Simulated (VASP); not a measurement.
# WS2 in VASP: single point with PBE+D3(BJ)

Aim: the single point of WS2 with PBE+D3(BJ).

Everything below comes from runs of VASP 6.6.1. Logs are shortened: lines on timing, memory, paths and dates and some standing lists are left out, and cuts for length are marked.

## Step 1: The cell of the first run

The cell holds a slab with vacuum, 3 atoms: a = 3.159 Å, b = 3.159 Å, c = 23.119 Å, α = 90.00°, β = 90.00°, γ = 120.00°.

## Step 2: Single point, PBE+D3(BJ)

The input, INCAR:

```
SYSTEM = WS2
PREC = Accurate
ENCUT = 400
EDIFF = 1E-6
ISMEAR = 0
SIGMA = 0.05
LREAL = .FALSE.
LASPH = .TRUE.
NELM = 120
ALGO = Normal
ISIF = 2
LWAVE = .FALSE.
LCHARG = .TRUE.
LDIPOL = .TRUE.
IDIPOL = 3
DIPOL = 0.5 0.5 0.500
GGA = PE
IVDW = 12
LELF = .TRUE.
LVHAR = .TRUE.
LVACPOTAV = .TRUE.
NBANDS = 20
GGA_COMPAT = .FALSE.
NELMDL = -8
```

The input, KPOINTS:

```
Automatic mesh
0
G
  12 12 1
  0 0 0
```

The input, POSCAR:

```
WS2
1.0
    3.1593423861      0.0000000000      0.0000000000
   -1.5796711930      2.7360707656      0.0000000000
    0.0000000000      0.0000000000     23.1189237369
S W
2 1
Direct
    0.6666666667      0.3333333333      0.4318276962
    0.6666666667      0.3333333333      0.5681723041
    0.3333333333      0.6666666667      0.4999999997
```

Potentials or basis: VASP PAW PBE potentials, release 64 (S, W_sv).

Started as:

```console
cat potpaw_PBE.64/S/POTCAR potpaw_PBE.64/W_sv/POTCAR > POTCAR
mpirun -np 1 vasp_std > vasp.out
```

OUTCAR:

```text
SYSTEM = WS2
   PREC = Accurate
   ENCUT = 400
   EDIFF = 1E-6
   ISMEAR = 0
   LREAL = .FALSE.
   LASPH = .TRUE.
   NELM = 120
   ISIF = 2
   GGA = PE
   IVDW = 12
   NELMDL = -8
 IVDW          = 12

 ion  position               nearest neighbor table
   1  0.667  0.333  0.432-   3 2.41   3 2.41   3 2.41
   2  0.667  0.333  0.568-   3 2.41   3 2.41   3 2.41
   3  0.333  0.667  0.500-   1 2.41   1 2.41   1 2.41   2 2.41   2 2.41   2 2.41

  LATTYP: Found a hexagonal cell.
 ALAT       =     3.1593423861
 C/A-ratio  =     7.3176379485

  Lattice vectors:

 A1 = (   3.1593423861,   0.0000000000,   0.0000000000)
 A2 = (  -1.5796711930,   2.7360707656,   0.0000000000)
 A3 = (   0.0000000000,   0.0000000000,  23.1189237369)

Analysis of symmetry for initial positions (statically):
=====================================================================
 Subroutine PRICEL returns:
 Original cell was already a primitive cell.

 Routine SETGRP: Setting up the symmetry group for a
 hexagonal supercell.

 Subroutine GETGRP returns: Found 12 space group operations
 (whereof 12 operations were pure point group operations)
 out of a pool of 24 trial point group operations.

The static configuration has the point symmetry D_3h.

Analysis of symmetry for dynamics (positions and initial velocities):
=====================================================================
 Subroutine PRICEL returns:
 Original cell was already a primitive cell.

 Routine SETGRP: Setting up the symmetry group for a
 hexagonal supercell.

 Subroutine GETGRP returns: Found 12 space group operations
 (whereof 12 operations were pure point group operations)
 out of a pool of 24 trial point group operations.

The dynamic configuration has the point symmetry D_3h.

 Subroutine INISYM returns: Found 12 space group operations
 (whereof 12 operations are pure point group operations),
 and found     1 'primitive' translations

----------------------------------------------------------------------------------------

                                     Primitive cell

  volume of cell :     199.8442

  direct lattice vectors                    reciprocal lattice vectors
     3.159342386  0.000000000  0.000000000     0.316521566  0.182743811  0.000000000
    -1.579671193  2.736070766  0.000000000     0.000000000  0.365487623  0.000000000
     0.000000000  0.000000000 23.118923737     0.000000000  0.000000000  0.043254609

  length of vectors
     3.159342386  3.159342386 23.118923737     0.365487623  0.365487623  0.043254609

  position of ions in fractional coordinates (direct lattice)
     0.666666667  0.333333333  0.431827696
     0.666666667  0.333333333  0.568172304
     0.333333333  0.666666667  0.500000000

  ion indices of the primitive-cell ions
   primitive index   ion index
                 1           1
                 2           2
                 3           3

----------------------------------------------------------------------------------------

 KPOINTS: Automatic mesh

Automatic generation of k-mesh.
 Grid dimensions read from file:
 generate k-points for:   12   12    1

 Generating k-lattice:

  Cartesian coordinates                     Fractional coordinates (reciprocal lattice)
     0.026376797  0.015228651  0.000000000     0.083333333  0.000000000  0.000000000
     0.000000000  0.030457302  0.000000000     0.000000000  0.083333333  0.000000000
     0.000000000  0.000000000  0.043254609     0.000000000  0.000000000  1.000000000

  Length of vectors
     0.030457302  0.030457302  0.043254609

  Shift w.r.t. Gamma in fractional coordinates (k-lattice)
     0.000000000  0.000000000  0.000000000

 Subroutine IBZKPT returns following result:
 ===========================================

 Found     19 irreducible k-points:

 Following reciprocal coordinates:
            Coordinates               Weight
  0.000000  0.000000  0.000000      1.000000
  0.083333 -0.000000  0.000000      6.000000
  0.166667 -0.000000  0.000000      6.000000
  0.250000 -0.000000  0.000000      6.000000
  0.333333 -0.000000  0.000000      6.000000
  0.416667  0.000000  0.000000      6.000000
[... 11 lines left out ...]
  0.333333  0.250000  0.000000     12.000000
  0.333333  0.333333  0.000000      2.000000
   k-points           NKPTS =     19   k-points in BZ     NKDIM =     19   number of bands    NBANDS=     20
   number of dos      NEDOS =    301   number of ions     NIONS =      3
   total plane-waves  NPLWV =  92160
   dimension x,y,z NGX =    24 NGY =   24 NGZ =  160
   dimension x,y,z NGXF=    48 NGYF=   48 NGZF=  320
   ions per type =               2   1
   NGX,Y,Z   is equivalent  to a cutoff of  12.63, 12.63, 11.51 a.u.
   NGXF,Y,Z  is equivalent  to a cutoff of  25.26, 25.26, 23.01 a.u.
 SYSTEM =  WS2
   PREC   = accura    normal or accurate (medium, high low for compatibility)
   ISTART =      0    job   : 0-new  1-cont  2-samecut
   ICHARG =      2    charge: 1-file 2-atom 10-const
   ISPIN  =      1    spin polarized calculation?
   LNONCOLLINEAR =      F non collinear calculations
   LSORBIT =      F    spin-orbit coupling
   LASPH  =      T    aspherical Exc in radial PAW
   ENCUT  =  400.0 eV  29.40 Ry    5.42 a.u.   5.15  5.15 37.70*2*pi/ulx,y,z
   NELM   =    120;   NELMIN=  2; NELMDL= -8     # of ELM steps
   EDIFF  = 0.1E-05   stopping-criterion for ELM
   LREAL  =      F    real-space projection
   EDIFFG = 0.1E-04   stopping-criterion for IOM
   NSW    =      0    number of steps for IOM
   IBRION =     -1    ionic relax: 0-MD 1-quasi-New 2-CG
   NFREE  =      0    steps in history (QN), initial steepest desc. (CG)
   ISIF   =      2    stress and relaxation
   ISYM   =      2    0-nonsym 1-usesym 2-fastsym
   POTIM  = 0.5000    time-step for ionic-motion
   TEBEG  =    0.0;   TEEND  =   0.0 temperature during run
   PSTRESS=    0.0 pullay stress
   NELECT =      26.0000    total number of electrons
   NUPDOWN=      -1.0000    fix difference up-down
   EMIN   =  10.00;   EMAX   =-10.00  energy-range for DOS
   EFERMI =   0.00;   METHOD = LEGACY
   ISMEAR =     0;   SIGMA  =   0.05  broadening in eV -4-tet -1-fermi 0-gaus
   EFERMI_NEDOS =   21; number of points for ismear=-14 and -15
   IALGO  =     38    algorithm
   IMIX   =      4    mixing-type and parameters
     AMIX     =   0.40;   BMIX     =  1.00
     AMIX_MAG =   1.60;   BMIX_MAG =  1.00
  volume/ion in A,a.u.               =      66.61       449.54
  Fermi-wavevector in a.u.,A,eV,Ry     =   0.829536  1.567596  9.362584  0.688130
  Thomas-Fermi vector in A             =   1.942100
   LORBIT       =      0    0 simple, 1 ext, 2 COOP (PROOUT), +10 PAW based schemes
   GGA     = PE    functional components
   LHFCALC =     F    Hartree Fock is set to
   AEXX    =    0.0000 exact exchange contribution
   IVDW    =    12    specifies the selected vdW correction
   LEPSILON=     F    determine dielectric tensor
   LRPA    =     F    only Hartree local field effects (RPA)
 non-spin polarized calculation
 Gauss-broadening in eV      SIGMA  =   0.05
  energy-cutoff  :      400.00
  volume of cell :      199.84
 maximum number of plane-waves:      3661
 NGX is ok and might be reduce to    24

 number of electron      25.9999999 magnetization

 dipolmoment           0.000000      0.000000      0.000000 electrons x Angstroem

 Free energy of the ion-electron system (eV)
  ---------------------------------------------------
  ext. energy  EPLUGINS =         0.00000000
  ---------------------------------------------------
  free energy    TOTEN  =       -23.66492825 eV

  energy without entropy =      -23.66492825  energy(sigma->0) =      -23.66492825

 E-fermi :  -1.9229     XC(G=0):  -3.3834

 val. band max:       -2.3235944978   @ k =   0.3333   0.3333   0.0000
 cond. band min:      -0.3998791497   @ k =   0.3333   0.3333   0.0000
 fundamental gap:      1.9237153481
 Fermi energy:        -1.9229427258

 k-point     1 :       0.0000    0.0000    0.0000
  band No.  band energies     occupation
      1     -76.3316      2.00000
      2     -40.5822      2.00000
      3     -40.4083      2.00000
      4     -40.4083      2.00000
      5     -17.1475      2.00000
      6     -15.5234      2.00000
[... 12 lines left out ...]
     19       2.9770      0.00000
     20       3.2830      0.00000

 k-point     2 :       0.0833   -0.0000    0.0000
  band No.  band energies     occupation
      1     -76.3304      2.00000
      2     -40.5778      2.00000
      3     -40.4328      2.00000
      4     -40.4140      2.00000
      5     -17.0301      2.00000
      6     -15.4792      2.00000
[... 12 lines left out ...]
     19       3.1178      0.00000
     20       3.5875      0.00000

 k-point     3 :       0.1667   -0.0000    0.0000
  band No.  band energies     occupation
      1     -76.3270      2.00000
      2     -40.5657      2.00000
      3     -40.4994      2.00000
      4     -40.4295      2.00000
      5     -16.6954      2.00000
      6     -15.3535      2.00000
[... 12 lines left out ...]
     19       3.5257      0.00000
     20       4.0923      0.00000

 k-point     4 :       0.2500   -0.0000    0.0000
  band No.  band energies     occupation
      1     -76.3223      2.00000
      2     -40.5890      2.00000
      3     -40.5492      2.00000
      4     -40.4506      2.00000
      5     -16.1971      2.00000
      6     -15.1686      2.00000
[... 12 lines left out ...]
     19       4.1566      0.00000
     20       4.7356      0.00000

 k-point     5 :       0.3333   -0.0000    0.0000
  band No.  band energies     occupation
      1     -76.3177      2.00000
      2     -40.6774      2.00000
      3     -40.5326      2.00000
      4     -40.4717      2.00000
      5     -15.6314      2.00000
      6     -14.9646      2.00000
[... 12 lines left out ...]
     19       4.8504      0.00000
     20       4.9801      0.00000

 k-point     6 :       0.4167    0.0000    0.0000
  band No.  band energies     occupation
      1     -76.3143      2.00000
      2     -40.7412      2.00000
      3     -40.5204      2.00000
      4     -40.4870      2.00000
      5     -15.1514      2.00000
      6     -14.7999      2.00000
[... 12 lines left out ...]
     19       5.2004      0.00000
     20       5.2925      0.00000

 k-point     7 :       0.5000   -0.0000    0.0000
  band No.  band energies     occupation
      1     -76.3131      2.00000
      2     -40.7644      2.00000
      3     -40.5160      2.00000
      4     -40.4926      2.00000
      5     -14.9553      2.00000
      6     -14.7357      2.00000
[... 12 lines left out ...]
     19       5.3229      0.00000
     20       5.5423      0.00000
[... 162 lines left out ...]
 k-point    15 :       0.3333    0.1667    0.0000
  band No.  band energies     occupation
      1     -76.3131      2.00000
      2     -40.7200      2.00000
      3     -40.5388      2.00000
      4     -40.5160      2.00000
      5     -14.9804      2.00000
      6     -14.7164      2.00000
[... 12 lines left out ...]
     19       5.8919      0.00000
     20       6.1199      0.00000

 k-point    16 :       0.4167    0.1667    0.0000
  band No.  band energies     occupation
      1     -76.3120      2.00000
      2     -40.7354      2.00000
      3     -40.5485      2.00000
      4     -40.5121      2.00000
      5     -14.8078      2.00000
      6     -14.6546      2.00000
[... 12 lines left out ...]
     19       6.2761      0.00000
     20       6.8482      0.00000

 k-point    17 :       0.2500    0.2500    0.0000
  band No.  band energies     occupation
      1     -76.3131      2.00000
      2     -40.6989      2.00000
      3     -40.5605      2.00000
      4     -40.5160      2.00000
      5     -14.9886      2.00000
      6     -14.7100      2.00000
[... 12 lines left out ...]
     19       5.7116      0.00000
     20       6.1321      0.00000

 k-point    18 :       0.3333    0.2500    0.0000
  band No.  band energies     occupation
      1     -76.3114      2.00000
      2     -40.7031      2.00000
      3     -40.5964      2.00000
      4     -40.5099      2.00000
      5     -14.7224      2.00000
      6     -14.6049      2.00000
[... 12 lines left out ...]
     19       5.4546      0.00000
     20       6.8026      0.00000

 k-point    19 :       0.3333    0.3333    0.0000
  band No.  band energies     occupation
      1     -76.3107      2.00000
      2     -40.6744      2.00000
      3     -40.6401      2.00000
      4     -40.5077      2.00000
      5     -14.6257      2.00000
      6     -14.5604      2.00000
[... 12 lines left out ...]
     19       4.8346      0.00000
     20       7.0122      0.00000

------------------------ aborting loop because EDIFF is reached ----------------------------------------

 Edisp (eV)   -0.93037

 E8    (eV) :    -0.4184

  FORCE on cell =-STRESS in cart. coord.  units (eV):
  Direction    XX          YY          ZZ          XY          YZ          ZX
  --------------------------------------------------------------------------------------
  -------------------------------------------------------------------------------------
  Total      -0.00576    -0.00576    -0.01509    -0.00000    -0.00000     0.00000
  in kB      -0.04618    -0.04618    -0.12098    -0.00000    -0.00000     0.00000
  external pressure =       -0.07 kB  Pullay stress =        0.00 kB

 VOLUME and BASIS-vectors are now :
 -----------------------------------------------------------------------------
  energy-cutoff  :      400.00
  volume of cell :      199.84
      direct lattice vectors                 reciprocal lattice vectors
     3.159342386  0.000000000  0.000000000     0.316521566  0.182743811  0.000000000
    -1.579671193  2.736070766  0.000000000     0.000000000  0.365487623  0.000000000
     0.000000000  0.000000000 23.118923737     0.000000000  0.000000000  0.043254609

 POSITION                                       TOTAL-FORCE (eV/Angst)
 -----------------------------------------------------------------------------------
      1.57967      0.91202      9.98339        -0.000000      0.000000     -0.004689
      1.57967      0.91202     13.13553        -0.000000      0.000000      0.004689
     -0.00000      1.82405     11.55946         0.000000     -0.000000      0.000000
 -----------------------------------------------------------------------------------
    total drift:                               -0.000000      0.000000      0.000009

  FREE ENERGIE OF THE ION-ELECTRON SYSTEM (eV)
  ---------------------------------------------------
  free  energy   TOTEN  =       -24.5952972541 eV

  energy  without entropy=      -24.5952972541  energy(sigma->0) =      -24.59529725

 vacuum level on the upper side and lower side of the slab         3.330         3.330
```

Run time: 88 s. Hardware: 1 thread of Intel Xeon 8481C, shared host; peak memory 0.31 GiB.

Results:

* Free energy: -24.5953 eV
* Largest force: 0.005 eV/Å
* Band gap on the k mesh: 1.92 eV
* Dispersion energy per atom: -0.310 eV

Forces in eV/Å, atoms in the order of the input:
```
S    0.000  0.000 -0.005
S    0.000  0.000  0.005
W    0.000  0.000  0.000
```

Levels at points of the mesh, in eV from the valence-band top:
| k point | band 10 | band 11 | band 12 | band 13 | band 14 | band 15 | band 16 | band 17 |
| --- | --- | --- | --- | --- | --- | --- | --- | --- |
| (0.00, 0.00, 0.00) | -2.21 | -1.57 | -1.57 | -0.14 | 2.94 | 2.94 | 3.07 | 3.07 |
| (0.50, 0.00, 0.00) | -3.40 | -2.22 | -1.22 | -0.96 | 2.95 | 3.37 | 4.06 | 4.75 |

Caveat: spin-orbit coupling is left out, which moves the levels of the heavy elements.
